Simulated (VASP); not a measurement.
Write the native input for VASP 6.6.1 that does the following.

| Property | Result |
| --- | --- |
| Task | relaxation of cell and atoms |
| Functional | LDA |
| Potentials or basis | VASP PAW LDA potentials, release 64 (Tc_pv) |
| Cutoff | 600 eV |
| k mesh | 7 × 7 × 7 |
| Occupations | fermi-dirac, width 0.1 eV |
| Spin | no spin polarisation |
| Dipole correction | no |
| Further INCAR settings | ALGO = Normal; EDIFF = 1e-06; IBRION = 2; EDIFFG = -0.01; NSW = 50; ISIF = 3 |

The structure of Tc lies in POSCAR:

```
Tc
1.0
    3.8117247721      0.0000000000      0.0000000000
    0.0000000000      3.8117247721      0.0000000000
    0.0000000000      0.0000000000      3.8117247721
Tc
4
Direct
    0.0000000000      0.0000000000      0.0000000000
    0.0000000000      0.5000000000      0.5000000000
    0.5000000000      0.0000000000      0.5000000000
    0.5000000000      0.5000000000      0.0000000000
```

This isn't the form of Tc at room conditions, which is hcp.

The input as run:

INCAR

```
SYSTEM = Tc
PREC = Accurate
ENCUT = 600
EDIFF = 1E-6
ISMEAR = -1
SIGMA = 0.1
LREAL = .False.
LASPH = .True.
NELM = 100
ALGO = Normal
ISIF = 3
LWAVE = .False.
LCHARG = .False.
IBRION = 2
NSW = 50
EDIFFG = -0.01
```

KPOINTS

```
Automatic mesh
0
Gamma
  7 7 7
  0 0 0
```

Potentials or basis: VASP PAW LDA potentials, release 64 (Tc_pv).

Launch:

```sh
$ cat potpaw_LDA.64/Tc_pv/POTCAR > POTCAR
$ mpirun -np 1 vasp_std > vasp.out
```

It gave:

```
Relaxed volume                        : 13.86 Å³/atom
Relaxed cell                          : a = 3.813 Å, b = 3.813 Å, c = 3.813 Å, α = 90.00°, β = 90.00°, γ = 90.00°
Space group after relaxing (to 0.1 Å) : Fm-3m (No. 225)
Energy gained by relaxing             : 0.0 meV/atom
Ionic steps                           : 3
Pressure after relaxing               : 0.0 GPa
Band gap on the k mesh                : zero (bands 26 and 27 overlap by 3.88 eV)
```

It took 28 s on 1 thread of Intel(R) Xeon(R) 6975P-C (Granite Rapids), on a shared host, peak memory 0.16 GiB.
